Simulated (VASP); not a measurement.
Input of a VASP 6.6.1 run:

Contents of INCAR:

```
SYSTEM = BaSc2C2
ALGO = Normal
EDIFF = 1E-6
ENCUT = 520
GGA = PE
ISIF = 2
ISMEAR = 0
LASPH = .TRUE.
LCHARG = .FALSE.
LREAL = .FALSE.
LWAVE = .FALSE.
NBANDS = 28
NELM = 100
PREC = Accurate
SIGMA = 0.1
```

The input KPOINTS:

```
k-points
0
G
  10 10 6
  0 0 0
```

POSCAR

```
BaSc2C2
1.0
    4.2700168962      0.0000000000      0.0000000000
    0.0000000000      4.2700168962      0.0000000000
    0.0000000000      0.0000000000      6.0643689261
Ba Sc C
1 2 2
Direct
    0.0000000000      0.0000000000      0.0000000000
    0.5000000000      0.0000000000      0.5000000000
    0.0000000000      0.5000000000      0.5000000000
    0.5000000000      0.5000000000      0.6306203920
    0.5000000000      0.5000000000      0.3693796080
```

Potentials or basis: VASP PAW PBE potentials, release 64 (Ba_sv, Sc_sv, C).

The run is started by

```console
$ cat potpaw_PBE.64/Ba_sv/POTCAR potpaw_PBE.64/Sc_sv/POTCAR potpaw_PBE.64/C/POTCAR > POTCAR
$ mpirun -np 1 vasp_std > vasp.out
```

Question: Estimate the pressure.

Answer: 0.4 GPa.

Question: Estimate the band gap on the k mesh.

Answer: Zero (bands 20 and 21 overlap by 0.39 eV).

Question: What does it give for the largest force?

Answer: 0.045 eV/Å.

Forces in eV/Å, atoms in the order of the input:
```
Ba   0.000  0.000  0.000
Sc   0.000  0.000  0.000
Sc   0.000  0.000  0.000
C    0.000  0.000  0.045
C    0.000  0.000 -0.045
```

Caveat: spin-orbit coupling is left out, which moves the levels of the heavy elements.

The PBE single point behind this (5 atoms in its input) took 4.3 min of wall time on one MPI rank of Intel Xeon 6975P-C (Granite Rapids). The host was shared with other jobs, which can slow a run.
